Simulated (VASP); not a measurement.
A run of VASP 6.6.1 is set up as follows.

The input INCAR:

```
ALGO     = Normal         # electronic algorithm
DIPOL    = 0.5 0.5 0.500
EDIFF    = 1E-6           # SCF threshold, eV
ENCUT    = 400            # plane-wave cutoff, eV
GGA      = PE             # functional
GGA_COMPAT= F            
IDIPOL   = 3            
ISIF     = 2              # what is computed and relaxed
ISMEAR   = 0              # smearing method
IVDW     = 12             # dispersion correction
LASPH    = T              # aspherical terms in the spheres
LCHARG   = T              # write CHGCAR
LDIPOL   = T            
LELF     = T              # ELF
LREAL    = F              # projectors in reciprocal space
LVACPOTAV= T            
LVHAR    = T            
LWAVE    = F              # write WAVECAR
NBANDS   = 16             # bands
NELM     = 120            # most SCF steps
NELMDL   = -8           
PREC     = Accurate       # precision mode
SIGMA    = 0.02           # smearing width, eV
```

Contents of KPOINTS:

```
k-points
0
Gamma
  9 9 1
```

POSCAR

```
CdTe
1.0
    4.6900000000      0.0000000000      0.0000000000
   -2.3450000000      4.0616591438      0.0000000000
    0.0000000000      0.0000000000     28.0000000000
Cd Te
1 1
Direct
    0.3333333333      0.6666666667      0.5127500000
    0.6666666667      0.3333333333      0.4872500000
```

Potentials or basis: VASP PAW PBE potentials, release 64 (Cd, Te).

The run is started by

```bash
$ cat potpaw_PBE.64/Cd/POTCAR potpaw_PBE.64/Te/POTCAR > POTCAR
$ mpirun -np 1 vasp_std > vasp.out
```

(1) Estimate the band gap on the k mesh.

(2) Predict the largest force.

## Answers

(1) 1.34 eV.

(2) 0.253 eV/Å.

Caveat: spin-orbit coupling is left out, which moves the levels of the heavy elements.

The PBE+D3(BJ) single point behind this (2 atoms in its input) took 2.4 min of wall time on one MPI rank of Intel Xeon 8481C. The host was shared with other jobs.
